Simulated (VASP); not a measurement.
# TeAs (Fm-3m) in VASP: single point with LDA

Aim: the single point of TeAs with LDA.

Everything below comes from runs of VASP 6.6.1. Logs are shortened: lines on timing, memory, paths and dates and some standing lists are left out, and cuts for length are marked.

## (1) The cell of the first run

It takes space group Fm-3m (No. 225, cubic). The conventional cell has a = 5.935 Å, b = 5.935 Å, c = 5.935 Å, α = 90.00°, β = 90.00°, γ = 90.00°. Within 3.9 Å of Te (site symmetry m-3m) lie 6 As at 2.97 Å. As (site symmetry m-3m) has 6 Te at 2.97 Å within 3.9 Å.

## (2) Single point, LDA

INCAR

```
PREC = Accurate ; ENCUT = 500
EDIFF = 1E-6 ; ISMEAR = -1
SIGMA = 0.0816 ; LREAL = False
LASPH = True ; NELM = 120
ALGO = Normal ; ISIF = 2
LWAVE = False ; LCHARG = False
NBANDS = 32 ; GGA_COMPAT = False
```

KPOINTS

```
regular mesh
0
Gamma
  5 5 5
```

POSCAR

```
TeAs
1.0
    5.9353340000      0.0000000000      0.0000000000
    0.0000000000      5.9353340000      0.0000000000
    0.0000000000      0.0000000000      5.9353340000
Te As
4 4
Direct
    0.5000000000      0.0000000000      0.0000000000
    0.0000000000      0.5000000000      0.0000000000
    0.0000000000      0.0000000000      0.5000000000
    0.5000000000      0.5000000000      0.5000000000
    0.0000000000      0.0000000000      0.0000000000
    0.5000000000      0.5000000000      0.0000000000
    0.5000000000      0.0000000000      0.5000000000
    0.0000000000      0.5000000000      0.5000000000
```

Potentials or basis: VASP PAW LDA potentials, release 64 (Te, As).

On the command line:

```
$ cat potpaw_LDA.64/Te/POTCAR potpaw_LDA.64/As/POTCAR > POTCAR
$ mpirun -np 1 vasp_std > vasp.out
```

OUTCAR:

```text
PREC = Accurate
   ENCUT = 500
   EDIFF = 1E-6
   ISMEAR = -1
   LREAL = False
   LASPH = True
   NELM = 120
   ISIF = 2

 ion  position               nearest neighbor table
   1  0.500  0.000  0.000-   5 2.97   6 2.97   7 2.97   7 2.97   6 2.97   5 2.97
   2  0.000  0.500  0.000-   5 2.97   6 2.97   8 2.97   8 2.97   5 2.97   6 2.97
   3  0.000  0.000  0.500-   5 2.97   7 2.97   8 2.97   5 2.97   8 2.97   7 2.97
   4  0.500  0.500  0.500-   6 2.97   7 2.97   8 2.97   6 2.97   7 2.97   8 2.97
   5  0.000  0.000  0.000-   1 2.97   2 2.97   3 2.97   3 2.97   2 2.97   1 2.97
   6  0.500  0.500  0.000-   1 2.97   2 2.97   4 2.97   4 2.97   1 2.97   2 2.97
   7  0.500  0.000  0.500-   1 2.97   3 2.97   4 2.97   1 2.97   4 2.97   3 2.97
   8  0.000  0.500  0.500-   2 2.97   3 2.97   4 2.97   2 2.97   3 2.97   4 2.97

  LATTYP: Found a simple cubic cell.
 ALAT       =     5.9353340000

  Lattice vectors:

 A1 = (   5.9353340000,   0.0000000000,   0.0000000000)
 A2 = (   0.0000000000,   5.9353340000,   0.0000000000)
 A3 = (   0.0000000000,   0.0000000000,   5.9353340000)

Analysis of symmetry for initial positions (statically):
=====================================================================
 Subroutine PRICEL returns following result:

  LATTYP: Found a face centered cubic cell.
 ALAT       =     5.9353340000

  Lattice vectors:

 A1 = (   2.9676670000,  -2.9676670000,   0.0000000000)
 A2 = (   2.9676670000,   0.0000000000,   2.9676670000)
 A3 = (   0.0000000000,  -2.9676670000,   2.9676670000)

   4 primitive cells build up your supercell.

 Routine SETGRP: Setting up the symmetry group for a
 simple cubic supercell.

 Subroutine GETGRP returns: Found 48 space group operations
 (whereof 48 operations were pure point group operations)
 out of a pool of 48 trial point group operations.

The static configuration has the point symmetry O_h .

Analysis of symmetry for dynamics (positions and initial velocities):
=====================================================================
 Subroutine PRICEL returns following result:

  LATTYP: Found a face centered cubic cell.
 ALAT       =     5.9353340000

  Lattice vectors:

 A1 = (   2.9676670000,  -2.9676670000,   0.0000000000)
 A2 = (   2.9676670000,   0.0000000000,   2.9676670000)
 A3 = (   0.0000000000,  -2.9676670000,   2.9676670000)

   4 primitive cells build up your supercell.

 Routine SETGRP: Setting up the symmetry group for a
 simple cubic supercell.

 Subroutine GETGRP returns: Found 48 space group operations
 (whereof 48 operations were pure point group operations)
 out of a pool of 48 trial point group operations.

The dynamic configuration has the point symmetry O_h .

 Subroutine INISYM returns: Found 48 space group operations
 (whereof 48 operations are pure point group operations),
 and found     4 'primitive' translations

----------------------------------------------------------------------------------------

                                     Primitive cell

  volume of cell :      52.2728

  direct lattice vectors                    reciprocal lattice vectors
     2.967667000 -2.967667000  0.000000000     0.168482515 -0.168482515 -0.168482515
     2.967667000  0.000000000  2.967667000     0.168482515  0.168482515  0.168482515
     0.000000000 -2.967667000  2.967667000    -0.168482515 -0.168482515  0.168482515

  length of vectors
     4.196914920  4.196914920  4.196914920     0.291820276  0.291820276  0.291820276

  position of ions in fractional coordinates (direct lattice)
     0.500000000  0.500000000  0.500000000
     0.000000000  0.000000000  0.000000000

  ion indices of the primitive-cell ions
   primitive index   ion index
                 1           1
                 2           5

----------------------------------------------------------------------------------------

 KPOINTS: regular mesh

Automatic generation of k-mesh.
 Grid dimensions read from file:
 generate k-points for:    5    5    5

 Generating k-lattice:

  Cartesian coordinates                     Fractional coordinates (reciprocal lattice)
     0.033696503  0.000000000  0.000000000     0.200000000  0.000000000  0.000000000
     0.000000000  0.033696503  0.000000000     0.000000000  0.200000000  0.000000000
     0.000000000  0.000000000  0.033696503     0.000000000  0.000000000  0.200000000

  Length of vectors
     0.033696503  0.033696503  0.033696503

  Shift w.r.t. Gamma in fractional coordinates (k-lattice)
     0.000000000  0.000000000  0.000000000

 Subroutine IBZKPT returns following result:
 ===========================================

 Found     10 irreducible k-points:

 Following reciprocal coordinates:
            Coordinates               Weight
  0.000000  0.000000  0.000000      1.000000
  0.200000  0.000000  0.000000      6.000000
  0.400000  0.000000  0.000000      6.000000
  0.200000  0.200000  0.000000     12.000000
  0.400000  0.200000  0.000000     24.000000
  0.400000  0.400000  0.000000     12.000000
  0.200000  0.200000  0.200000      8.000000
  0.400000  0.200000  0.200000     24.000000
  0.400000  0.400000  0.200000     24.000000
  0.400000  0.400000  0.400000      8.000000
   k-points           NKPTS =     10   k-points in BZ     NKDIM =     10   number of bands    NBANDS=     32
   number of dos      NEDOS =    301   number of ions     NIONS =      8
   total plane-waves  NPLWV = 110592
   dimension x,y,z NGX =    48 NGY =   48 NGZ =   48
   dimension x,y,z NGXF=    96 NGYF=   96 NGZF=   96
   ions per type =               4   4
   NGX,Y,Z   is equivalent  to a cutoff of  13.44, 13.44, 13.44 a.u.
   NGXF,Y,Z  is equivalent  to a cutoff of  26.89, 26.89, 26.89 a.u.
 SYSTEM =  unknown system
   PREC   = accura    normal or accurate (medium, high low for compatibility)
   ISTART =      0    job   : 0-new  1-cont  2-samecut
   ICHARG =      2    charge: 1-file 2-atom 10-const
   ISPIN  =      1    spin polarized calculation?
   LNONCOLLINEAR =      F non collinear calculations
   LSORBIT =      F    spin-orbit coupling
   LASPH  =      T    aspherical Exc in radial PAW
   ENCUT  =  500.0 eV  36.75 Ry    6.06 a.u.  10.82 10.82 10.82*2*pi/ulx,y,z
   NELM   =    120;   NELMIN=  2; NELMDL= -5     # of ELM steps
   EDIFF  = 0.1E-05   stopping-criterion for ELM
   LREAL  =      F    real-space projection
   EDIFFG = 0.1E-04   stopping-criterion for IOM
   NSW    =      0    number of steps for IOM
   IBRION =     -1    ionic relax: 0-MD 1-quasi-New 2-CG
   NFREE  =      0    steps in history (QN), initial steepest desc. (CG)
   ISIF   =      2    stress and relaxation
   ISYM   =      2    0-nonsym 1-usesym 2-fastsym
   POTIM  = 0.5000    time-step for ionic-motion
   TEBEG  =    0.0;   TEEND  =   0.0 temperature during run
   PSTRESS=    0.0 pullay stress
   NELECT =      44.0000    total number of electrons
   NUPDOWN=      -1.0000    fix difference up-down
   EMIN   =  10.00;   EMAX   =-10.00  energy-range for DOS
   EFERMI =   0.00;   METHOD = LEGACY
   ISMEAR =    -1;   SIGMA  =   0.08  broadening in eV -4-tet -1-fermi 0-gaus
   EFERMI_NEDOS =   21; number of points for ismear=-14 and -15
   IALGO  =     38    algorithm
   IMIX   =      4    mixing-type and parameters
     AMIX     =   0.40;   BMIX     =  1.00
     AMIX_MAG =   1.60;   BMIX_MAG =  1.00
  volume/ion in A,a.u.               =      26.14       176.38
  Fermi-wavevector in a.u.,A,eV,Ry     =   0.973749  1.840120 12.900881  0.948188
  Thomas-Fermi vector in A             =   2.104154
   LORBIT       =      0    0 simple, 1 ext, 2 COOP (PROOUT), +10 PAW based schemes
   GGA     = CA    functional components
   LHFCALC =     F    Hartree Fock is set to
   AEXX    =    0.0000 exact exchange contribution
   IVDW    =     0    specifies the selected vdW correction
   LEPSILON=     F    determine dielectric tensor
   LRPA    =     F    only Hartree local field effects (RPA)
 non-spin polarized calculation
  energy-cutoff  :      500.00
  volume of cell :      209.09
 maximum number of plane-waves:      5377
 NGX is ok and might be reduce to    48

 number of electron      43.9999986 magnetization

 Free energy of the ion-electron system (eV)
  ---------------------------------------------------
  ext. energy  EPLUGINS =         0.00000000
  ---------------------------------------------------
  free energy    TOTEN  =       -36.14105976 eV

  energy without entropy =      -36.05613007  energy(sigma->0) =      -36.09859491

 E-fermi :   6.2761     XC(G=0):  -9.9680

 val. band max:        6.0980006185   @ k =   0.4000   0.4000   0.4000
 cond. band min:       6.3305327190   @ k =   0.4000   0.0000   0.0000
 fundamental gap:      0.2325321006
 Fermi energy:         6.2761199238

 k-point     1 :       0.0000    0.0000    0.0000
  band No.  band energies     occupation
      1      -7.8995      2.00000
      2      -5.6547      2.00000
      3      -5.6547      2.00000
      4      -5.6547      2.00000
      5      -3.2377      2.00000
      6      -3.2377      2.00000
[... 24 lines left out ...]
     31      10.3148      0.00000
     32      10.3148      0.00000

 k-point     2 :       0.2000    0.0000    0.0000
  band No.  band energies     occupation
      1      -7.7553      2.00000
      2      -6.0005      2.00000
      3      -5.5190      2.00000
      4      -5.5190      2.00000
      5      -3.6009      2.00000
      6      -3.6009      2.00000
[... 24 lines left out ...]
     31      10.4411      0.00000
     32      10.4411      0.00000
[... 243 lines left out ...]
     31       8.6779      0.00000
     32       9.2187      0.00000

 k-point    10 :       0.4000    0.4000    0.4000
  band No.  band energies     occupation
      1      -6.2237      2.00000
      2      -5.6424      2.00000
      3      -5.6424      2.00000
      4      -5.6424      2.00000
      5      -4.7788      2.00000
      6      -4.7788      2.00000
[... 24 lines left out ...]
     31       6.9084      0.00086
     32       6.9084      0.00086

------------------------ aborting loop because EDIFF is reached ----------------------------------------

  FORCE on cell =-STRESS in cart. coord.  units (eV):
  Direction    XX          YY          ZZ          XY          YZ          ZX
  --------------------------------------------------------------------------------------
  -------------------------------------------------------------------------------------
  Total       -5.0412880     -5.0412880     -5.0412880     -0.0000000      0.0000000      0.0000000
  in kB      -38.6292791    -38.6292791    -38.6292791     -0.0000000      0.0000000      0.0000000
  external PRESSURE =     -38.6292791 kB  Pullay stress =       0.0000000 kB

 VOLUME and BASIS-vectors are now :
 -----------------------------------------------------------------------------
  energy-cutoff  :      500.00
  volume of cell :      209.09
      direct lattice vectors                 reciprocal lattice vectors
     5.935334000  0.000000000  0.000000000     0.168482515  0.000000000  0.000000000
     0.000000000  5.935334000  0.000000000     0.000000000  0.168482515  0.000000000
     0.000000000  0.000000000  5.935334000     0.000000000  0.000000000  0.168482515

 POSITION                                       TOTAL-FORCE (eV/Angst)
 -----------------------------------------------------------------------------------
      2.96767      0.00000      0.00000         0.000000     -0.000000      0.000000
      0.00000      2.96767      0.00000        -0.000000      0.000000     -0.000000
      0.00000      0.00000      2.96767        -0.000000     -0.000000     -0.000000
      2.96767      2.96767      2.96767         0.000000     -0.000000      0.000000
      0.00000      0.00000      0.00000        -0.000000     -0.000000      0.000000
      2.96767      2.96767      0.00000         0.000000      0.000000     -0.000000
      2.96767      0.00000      2.96767         0.000000      0.000000      0.000000
      0.00000      2.96767      2.96767         0.000000     -0.000000     -0.000000
 -----------------------------------------------------------------------------------
    total drift:                               -0.000000      0.000000      0.000000

  FREE ENERGIE OF THE ION-ELECTRON SYSTEM (eV)
  ---------------------------------------------------
  free  energy   TOTEN  =       -36.1410597605 eV

  energy  without entropy=      -36.0561300675  energy(sigma->0) =      -36.09859491
```

Wall time 48 s (1 thread of Intel Xeon (Emerald Rapids), shared host); peak memory 0.27 GiB.

Results:

```yaml
Free_energy: -36.1411 eV
Pressure: -3.9 GPa
Band_gap_on_the_k_mesh: zero (bands 22 and 23 overlap by 2.85 eV)
```

Caveat: the cell stands under tension; spin-orbit coupling is left out, which moves the levels of the heavy elements.

The gap in the log of VASP goes by the Fermi energy; the results here count the filled bands.